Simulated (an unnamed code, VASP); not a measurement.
## One calculation of SnTe, two programs

```xyz
2
Lattice="0.0000 3.1600 3.1600 3.1600 0.0000 3.1600 3.1600 3.1600 0.0000" Properties=species:S:1:pos:R:3 pbc="T T T"
Sn    0.0000    0.0000    0.0000
Te    3.1600    3.1600    3.1600
```

Alike in both runs: task relaxation of cell and atoms; functional PBE; k mesh 8 × 8 × 8; occupations gaussian, width 0.01 eV; no spin polarisation.

|  | VASP | unnamed code |
| --- | --- | --- |
| version | VASP 6.6.1 | unnamed code |
| potentials or method | VASP PAW PBE potentials, release 64 (Sn_d, Te) | scalar-relativistic, plane waves, PAW |
| plane-wave cutoff (eV) | 500 | 420 |
| valence electrons in the cell | 20 | 30 |

The unnamed code gave:

| Quantity | Value |
| --- | --- |
| gap on the k mesh at the Fermi level, each at its own relaxed structure (eV) | 0.06 |
| relaxed volume (Å³/atom) | 32.98 |
| relaxed length of the cell vector where the two differ most in proportion (Å) | 4.535 |

Problem. What did VASP give for the same quantities?

Solution. gap on the k mesh at the Fermi level, each at its own relaxed structure (eV): 0.05; relaxed volume (Å³/atom): 32.95; relaxed length of the cell vector where the two differ most in proportion (Å): 4.534.

VASP's potentials hold 20 valence electrons a cell and the unnamed code's 30, so a difference there can come from the potentials and not from the codes.

Spin-orbit coupling is off throughout.

Run times:

- unnamed code: 3.9 s of wall time on 4 threads of an AMD EPYC 7R43 (Zen 3), started by `dft run input.yaml --threads 4 --pin off --max-ram 8192MiB --backend cpu --events-out ev --progress --plain --runs-dir out`.

Each time is that of a single run on a host shared with other jobs, which can slow it. The unnamed code's time covers its whole relaxation, of 4 steps. The unnamed code was a development build.
